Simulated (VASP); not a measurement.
# PbSe (F-43m) in VASP: single point with HSE06

Aim: the single point of PbSe with HSE06.

Everything below comes from runs of VASP 6.6.1. Logs are shortened: lines on timing, memory, paths and dates and some standing lists are left out, and cuts for length are marked.

**1. The cell of the first run**

The structure is cubic, space group F-43m (No. 216). Conventional cell: a = 6.846 Å, b = 6.846 Å, c = 6.846 Å, α = 90.00°, β = 90.00°, γ = 90.00°. Within 3.9 Å of Pb (site symmetry -43m) lie 4 Se at 2.96 Å. Within 3.9 Å of Se (site symmetry -43m) lie 4 Pb at 2.96 Å.

**2. Single point, HSE06**

File POSCAR:

```
PbSe
1.0
    0.0000000000      3.4232041310      3.4232041310
    3.4232041310      0.0000000000      3.4232041310
    3.4232041310      3.4232041310      0.0000000000
Pb Se
1 1
Direct
    0.0000000000      0.0000000000      0.0000000000
    0.2500000000      0.2500000000      0.2500000000
```

File INCAR.step1:

```
PREC = Accurate
ENCUT = 520
EDIFF = 1E-5
ISMEAR = -1
SIGMA = 0.05
LREAL = F
LASPH = T
NELM = 80
ALGO = Normal
ISIF = 2
LWAVE = T
LCHARG = F
NBANDS = 17
GGA = PE
```

File INCAR.step2:

```
PREC = Accurate
ENCUT = 520
EDIFF = 1E-6
ISMEAR = -1
SIGMA = 0.05
LREAL = F
LASPH = T
NELM = 80
ALGO = Normal
ISIF = 2
LWAVE = F
LCHARG = F
GGA = PE
LHFCALC = T
HFSCREEN = 0.2079
PRECFOCK = Normal
NBANDS = 17
ISTART = 1
```

File KPOINTS:

```
regular mesh
0
Gamma
  4 4 4
```

Potentials or basis: VASP PAW PBE potentials, release 64 (Pb_d, Se).

Run with:

```
> cat potpaw_PBE.64/Pb_d/POTCAR potpaw_PBE.64/Se/POTCAR > POTCAR
> cp INCAR.step1 INCAR
> mpirun -np 1 vasp_std > vasp.out
> cp INCAR.step2 INCAR
> mpirun -np 1 vasp_std > vasp.out
```

OUTCAR:

```text
PREC = Accurate
   ENCUT = 520
   EDIFF = 1E-6
   ISMEAR = -1
   LREAL = F
   LASPH = T
   NELM = 80
   ISIF = 2
   GGA = PE
   LHFCALC = T
   HFSCREEN = 0.2079
   PRECFOCK = Normal
   ISTART = 1

 ion  position               nearest neighbor table
   1  0.000  0.000  0.000-   2 2.96   2 2.96   2 2.96   2 2.96
   2  0.250  0.250  0.250-   1 2.96   1 2.96   1 2.96   1 2.96

  LATTYP: Found a face centered cubic cell.
 ALAT       =     6.8464082620

  Lattice vectors:

 A1 = (   0.0000000000,   3.4232041310,   3.4232041310)
 A2 = (   3.4232041310,   0.0000000000,   3.4232041310)
 A3 = (   3.4232041310,   3.4232041310,   0.0000000000)

Analysis of symmetry for initial positions (statically):
=====================================================================
 Subroutine PRICEL returns:
 Original cell was already a primitive cell.

 Routine SETGRP: Setting up the symmetry group for a
 face centered cubic supercell.

 Subroutine GETGRP returns: Found 24 space group operations
 (whereof 24 operations were pure point group operations)
 out of a pool of 48 trial point group operations.

The static configuration has the point symmetry T_d .

Analysis of symmetry for dynamics (positions and initial velocities):
=====================================================================
 Subroutine PRICEL returns:
 Original cell was already a primitive cell.

 Routine SETGRP: Setting up the symmetry group for a
 face centered cubic supercell.

 Subroutine GETGRP returns: Found 24 space group operations
 (whereof 24 operations were pure point group operations)
 out of a pool of 48 trial point group operations.

The dynamic configuration has the point symmetry T_d .

 Subroutine INISYM returns: Found 24 space group operations
 (whereof 24 operations are pure point group operations),
 and found     1 'primitive' translations

----------------------------------------------------------------------------------------

                                     Primitive cell

  volume of cell :      80.2284

  direct lattice vectors                    reciprocal lattice vectors
[... 70 lines left out ...]
   EDIFF  = 0.1E-05   stopping-criterion for ELM
   LREAL  =      F    real-space projection
   EDIFFG = 0.1E-04   stopping-criterion for IOM
   NSW    =      0    number of steps for IOM
   IBRION =     -1    ionic relax: 0-MD 1-quasi-New 2-CG
   NFREE  =      0    steps in history (QN), initial steepest desc. (CG)
   ISIF   =      2    stress and relaxation
   ISYM   =      3    0-nonsym 1-usesym 2-fastsym
   POTIM  = 0.5000    time-step for ionic-motion
   TEBEG  =    0.0;   TEEND  =   0.0 temperature during run
   PSTRESS=    0.0 pullay stress
   NELECT =      20.0000    total number of electrons
   NUPDOWN=      -1.0000    fix difference up-down
   EMIN   =  10.00;   EMAX   =-10.00  energy-range for DOS
   EFERMI =   0.00;   METHOD = LEGACY
   ISMEAR =    -1;   SIGMA  =   0.05  broadening in eV -4-tet -1-fermi 0-gaus
   EFERMI_NEDOS =   21; number of points for ismear=-14 and -15
   IALGO  =     38    algorithm
   IMIX   =      1    mixing-type and parameters
     AMIX     =   0.40;   BMIX     =  1.00
     AMIX_MAG =   1.60;   BMIX_MAG =  1.00
  volume/ion in A,a.u.               =      40.11       270.70
  Fermi-wavevector in a.u.,A,eV,Ry     =   1.030328  1.947037 14.443606  1.061575
  Thomas-Fermi vector in A             =   2.164420
   LORBIT       =      0    0 simple, 1 ext, 2 COOP (PROOUT), +10 PAW based schemes
   GGA     = PE    functional components
   LHFCALC =     T    Hartree Fock is set to
   PRECFOCK=normal    Normal, Fast or Accurate (Low or Medium for compatibility)
   ENCUT4O =  -1.0   cutoff for four orbital integrals eV
   NKREDX  =     1    reduce k-point grid by
   NKREDY  =     1    reduce k-point grid by
   NKREDZ  =     1    reduce k-point grid by
   AEXX    =    0.2500 exact exchange contribution
   HFSCREEN=    0.2079 screening length (either q_TF or 0.3 A-1)
   HFSCREENC=   0.2079 screening length for correlation (either q_TF or 0.3 A-1)
   ENCUTFOCK=  -1.0 apply spherical cutoff to Coloumb kernel
   IVDW    =     0    specifies the selected vdW correction
   LEPSILON=     F    determine dielectric tensor
   LRPA    =     F    only Hartree local field effects (RPA)
 non-spin polarized calculation
  energy-cutoff  :      520.00
  volume of cell :       80.23
 maximum number of plane-waves:      2200
  NGX = 28; NGY = 28; NGZ = 28

 number of electron      20.0000005 magnetization

 Free energy of the ion-electron system (eV)
  ---------------------------------------------------
  ext. energy  EPLUGINS =         0.00000000
  ---------------------------------------------------
  free energy    TOTEN  =        -9.31308157 eV

  energy without entropy =       -9.31307815  energy(sigma->0) =       -9.31307986

 E-fermi :   2.5934     XC(G=0):  -6.4961

 val. band max:        2.0398068670   @ k =  -0.2500   0.5000   0.2500
 cond. band min:       3.1123815240   @ k =   0.5000   0.5000   0.0000
 fundamental gap:      1.0725746570
 Fermi energy:         2.5934141702

 k-point     1 :       0.0000    0.0000    0.0000
  band No.  band energies     occupation
      1     -16.5397      2.00000
      2     -16.5397      2.00000
      3     -16.5397      2.00000
      4     -16.5020      2.00000
      5     -16.5020      2.00000
      6     -12.0805      2.00000
[... 137 lines left out ...]
      4     -16.5051      2.00000
      5     -16.4994      2.00000
      6     -11.1663      2.00000
[... 9 lines left out ...]
     16      12.0511      0.00000
     17      12.1928      0.00000

------------------------ aborting loop because EDIFF is reached ----------------------------------------

  FORCE on cell =-STRESS in cart. coord.  units (eV):
  Direction    XX          YY          ZZ          XY          YZ          ZX
  --------------------------------------------------------------------------------------
  -------------------------------------------------------------------------------------
  Total        0.0150807      0.0150807      0.0150807      0.0000000     -0.0000000      0.0000000
  in kB        0.3011646      0.3011646      0.3011646      0.0000000     -0.0000000      0.0000000
  external PRESSURE =       0.3011646 kB  Pullay stress =       0.0000000 kB

 VOLUME and BASIS-vectors are now :
 -----------------------------------------------------------------------------
  energy-cutoff  :      520.00
  volume of cell :       80.23
      direct lattice vectors                 reciprocal lattice vectors
     0.000000000  3.423204131  3.423204131    -0.146061988  0.146061988  0.146061988
     3.423204131  0.000000000  3.423204131     0.146061988 -0.146061988  0.146061988
     3.423204131  3.423204131  0.000000000     0.146061988  0.146061988 -0.146061988

 POSITION                                       TOTAL-FORCE (eV/Angst)
 -----------------------------------------------------------------------------------
      0.00000      0.00000      0.00000        -0.000000     -0.000000     -0.000000
      1.71160      1.71160      1.71160         0.000000      0.000000      0.000000
 -----------------------------------------------------------------------------------
    total drift:                               -0.000005      0.000011      0.000002

  FREE ENERGIE OF THE ION-ELECTRON SYSTEM (eV)
  ---------------------------------------------------
  free  energy   TOTEN  =        -9.3130815697 eV

  energy  without entropy=       -9.3130781527  energy(sigma->0) =       -9.31307986
```

It took 14 min on 1 thread of Intel Xeon Platinum 8375C at 2.90GHz (Ice Lake), shared host; peak memory 0.33 GiB.

Results:

```yaml
Free_energy: -9.3131 eV
Pressure: 0.0 GPa
Band_gap_on_the_k_mesh: 1.07 eV (least direct gap 1.66 eV)
```

Caveat: the structure was generated, so it needn't be the stable form of PbSe; the PAW data sets were made with another functional, which shifts forces and pressure a little; spin-orbit coupling is left out, which moves the levels of the heavy elements. A k mesh can miss the band edges.
